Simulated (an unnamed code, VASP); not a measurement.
## WC: VASP beside the unnamed code

POSCAR

```
WC
1.0
    5.8130000000      0.0000000000      0.0000000000
   -2.9065000000      5.0342056722      0.0000000000
    0.0000000000      0.0000000000      5.6732000000
W C
8 8
Direct
    0.0000000000      0.0000000000      0.0000000000
    0.0000000000      0.0000000000      0.5000000000
    0.0000000000      0.5000000000      0.0000000000
    0.0000000000      0.5000000000      0.5000000000
    0.5000000000      0.0000000000      0.0000000000
    0.5000000000      0.0000000000      0.5000000000
    0.5000000000      0.5000000000      0.0000000000
    0.5000000000      0.5000000000      0.5000000000
    0.3333333334      0.1666666666      0.2500000000
    0.3333333334      0.1666666666      0.7500000000
    0.3333333334      0.6666666666      0.2500000000
    0.3333333334      0.6666666666      0.7500000000
    0.8333333334      0.1666666666      0.2500000000
    0.8333333334      0.1666666666      0.7500000000
    0.8333333334      0.6666666666      0.2500000000
    0.8333333334      0.6666666666      0.7500000000
```

INCAR.step1

```
PREC = Accurate
ENCUT = 520
ISMEAR = -1
SIGMA = 0.05
LREAL = Auto
LASPH = T
NELM = 60
NBANDS = 86
GGA = PE
ALGO = Normal
EDIFF = 1E-4
LWAVE = T
LCHARG = F
```

The input INCAR.step2:

```
PREC = Accurate
ENCUT = 520
EDIFF = 1E-8
ISMEAR = -1
SIGMA = 0.05
LREAL = Auto
LASPH = T
NELM = 60
ALGO = Normal
ISIF = 2
LWAVE = F
LCHARG = F
METAGGA = R2SCAN
LMIXTAU = T
LEFG = T
NBANDS = 86
ISTART = 1
```

Contents of KPOINTS:

```
regular mesh
0
Gamma
  7 7 6
```

Input for the unnamed code:

```yaml
crystal:
  lattice:
    - [5.813, 0.0, 0.0]
    - [-2.9065, 5.0342056722, 0.0]
    - [0.0, 0.0, 5.6732]
  atoms:
    - { symbol: W, position: [0.0, 0.0, 0.0] }
    - { symbol: W, position: [0.0, 0.0, 0.5] }
    - { symbol: W, position: [0.0, 0.5, 0.0] }
    - { symbol: W, position: [0.0, 0.5, 0.5] }
    - { symbol: W, position: [0.5, 0.0, 0.0] }
    - { symbol: W, position: [0.5, 0.0, 0.5] }
    - { symbol: W, position: [0.5, 0.5, 0.0] }
    - { symbol: W, position: [0.5, 0.5, 0.5] }
    - { symbol: C, position: [0.3333333334, 0.1666666666, 0.25] }
    - { symbol: C, position: [0.3333333334, 0.1666666666, 0.75] }
    - { symbol: C, position: [0.3333333334, 0.6666666666, 0.25] }
    - { symbol: C, position: [0.3333333334, 0.6666666666, 0.75] }
    - { symbol: C, position: [0.8333333334, 0.1666666666, 0.25] }
    - { symbol: C, position: [0.8333333334, 0.1666666666, 0.75] }
    - { symbol: C, position: [0.8333333334, 0.6666666666, 0.25] }
    - { symbol: C, position: [0.8333333334, 0.6666666666, 0.75] }
kpoints:
  mp_grid: { grid: [7, 7, 6] }
scf:
  occupations: { method: fermi_dirac, width: 0.05 }
hamiltonian:
  xc: r2scan
  pseudopotentials: { kind: paw, paw: { folder: soft_1 } }
output:
  forces: true
  efg: { contact_densities: true }
  core_levels: { shells: { W: "4f" }, counted_from: fermi_level, add_spin: always }
```

Alike in both runs: task electric field gradients; functional r2SCAN; k mesh 7 × 7 × 6; occupations fermi-dirac, width 0.05 eV; no spin polarisation.

|  | VASP | unnamed code |
| --- | --- | --- |
| version | VASP 6.6.1 | unnamed code |
| potentials or method | VASP PAW PBE potentials, release 64 (W_sv, C) | plane-wave PAW, scalar-relativistic |
| plane-wave cutoff (eV) | 520 | 500 |
| valence electrons in the cell | 144 | 144 |

|  | VASP | unnamed code | unnamed code less VASP |
| --- | --- | --- | --- |
| size of Vzz on the site where it differs most (V/Å²) | 136.6 | 132.7 | -3.86 |

VASP's potentials were made for PBE, not for r2SCAN. With one functional, cell and mesh, what is left measures potentials, basis and numerics.

Neither program's run includes spin-orbit coupling.

Time and hardware:

|  | VASP | unnamed code |
| --- | --- | --- |
| wall time | not given | 127 s |
| run on | 1 core | 4 threads |
| processor | virtual AMD Turin | Intel Xeon Platinum 8259CL (Skylake/Cascade Lake) |
| launch command | `mpirun -np 1 vasp_std > vasp.out` | `dft run input.yaml --threads 4 --pin off --max-ram 14336MiB --backend cpu --events-out ev --progress --plain --runs-dir out` |

Each time is that of a single run on a shared host, so it is rough. A run may also have computed things that aren't shown. The unnamed code was a development build.
